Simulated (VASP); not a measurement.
Al4VN5:

```
CELL_PARAMETERS angstrom
1.89512 1.89512 3.79024
-1.89512 -1.89512 3.79024
5.68536 -3.79024 1.89512
ATOMIC_POSITIONS crystal
N 0.94486 0.74419 0.60546
N 0.85563 0.24963 0.79769
N 0.35439 0.74529 0.79821
N 0.75883 0.74312 0.99901
N 0.15097 0.74050 0.19924
N 0.05415 0.25115 0.39719
N 0.55925 0.74252 0.39980
N 0.44280 0.25554 0.60194
N 0.24437 0.24916 0.99357
N 0.65053 0.25525 0.20151
Al 0.20196 0.00057 0.60067
Al 0.09807 0.50177 0.79940
Al 0.99732 0.99131 0.99707
Al 0.38999 0.00484 0.20251
Al 0.30268 0.49555 0.40041
Al 0.79474 0.99816 0.39700
Al 0.70125 0.49495 0.60004
Al 0.49784 0.50742 0.99539
V 0.59919 0.99813 0.79895
V 0.89466 0.50372 0.19783
```

```yaml
Program: VASP 6.6.1
Task: relaxation of cell and atoms
Functional: PBE
Potentials_or_basis: VASP PAW PBE potentials, release 64 (N, Al, V_sv)
Cutoff: 600 eV
k_mesh: 3 × 3 × 2, shifted
Occupations: gaussian, width 0.1 eV
Spin: no spin polarisation
```

At the start: pressure 96.3 GPa; volume 6.81 Å³/atom.

Question: Where does the relaxation end?

Answer: Over 12 steps the energy falls by 484.2 meV/atom and the volume is 8.58 Å³/atom (+26.0 %); space group C2 (No. 5, to 0.1 Å) before, C2/c (No. 15, to 0.1 Å).

Step by step:
| step | energy change (eV) | largest force (eV/Å) | pressure (GPa) | volume (Å³) |
| --- | --- | --- | --- | --- |
| 1 | 0.0000 | 3.9786 | 96.35 | 136.13 |
| 2 | 1.5815 | 1.2512 | -42.21 | 233.71 |
| 3 | -9.5221 | 0.8831 | -3.88 | 174.07 |
| 4 | -9.5632 | 0.8445 | -0.83 | 171.93 |
| 5 | -9.5675 | 0.8273 | 0.50 | 171.04 |
| 6 | -9.6533 | 0.5233 | -0.95 | 171.97 |
| 7 | -9.6543 | 0.4666 | -0.81 | 171.88 |
| 8 | -9.6775 | 0.1491 | 0.45 | 171.13 |
| 9 | -9.6786 | 0.1383 | 0.80 | 170.92 |
| 10 | -9.6831 | 0.0847 | -0.31 | 171.70 |
| 11 | -9.6831 | 0.0875 | -0.25 | 171.65 |
| 12 | -9.6842 | 0.0255 | -0.05 | 171.52 |

Final structure:
```cif
data_structure
_symmetry_space_group_name_H-M 'P 1'
_symmetry_Int_Tables_number 1
_cell_length_a 5.0416
_cell_length_b 5.0439
_cell_length_c 7.6270
_cell_angle_alpha 83.392
_cell_angle_beta 70.682
_cell_angle_gamma 69.578
_cell_volume 171.52
loop_
_atom_site_label
_atom_site_type_symbol
_atom_site_fract_x
_atom_site_fract_y
_atom_site_fract_z
_atom_site_occupancy
N1 N 0.95281 0.74600 0.59578 1
N2 N 0.85793 0.25687 0.79979 1
N3 N 0.34084 0.74037 0.79978 1
N4 N 0.74934 0.74877 0.99920 1
N5 N 0.15821 0.75705 0.19860 1
N6 N 0.04931 0.24633 0.40249 1
N7 N 0.54693 0.75097 0.40242 1
N8 N 0.45032 0.25065 0.59566 1
N9 N 0.24953 0.24875 0.99915 1
N10 N 0.64126 0.24051 0.19845 1
Al1 Al 0.19916 0.99849 0.60101 1
Al2 Al 0.10367 0.49847 0.79169 1
Al3 Al 0.99910 0.99890 0.99961 1
Al4 Al 0.39557 0.99905 0.20655 1
Al5 Al 0.30079 0.49867 0.39726 1
Al6 Al 0.79891 0.99844 0.40088 1
Al7 Al 0.70104 0.49821 0.59744 1
Al8 Al 0.49974 0.49876 0.99878 1
V1 V 0.59300 0.99834 0.81283 1
V2 V 0.90603 0.49916 0.18552 1
```

Caveat: the k points lie up to 0.47 Å⁻¹ apart in the final cell; the volume moved by over 15 % at a fixed basis, so the end points are rough; the run has no spin polarisation.

Run time: the PBE cell relaxation behind this (20 atoms in its input) took 27 min (wall time) on one MPI rank of AMD EPYC 7R13 (Zen 3). Launch command: `mpirun -np 1 vasp_std > vasp.out`. The host was shared with other jobs.
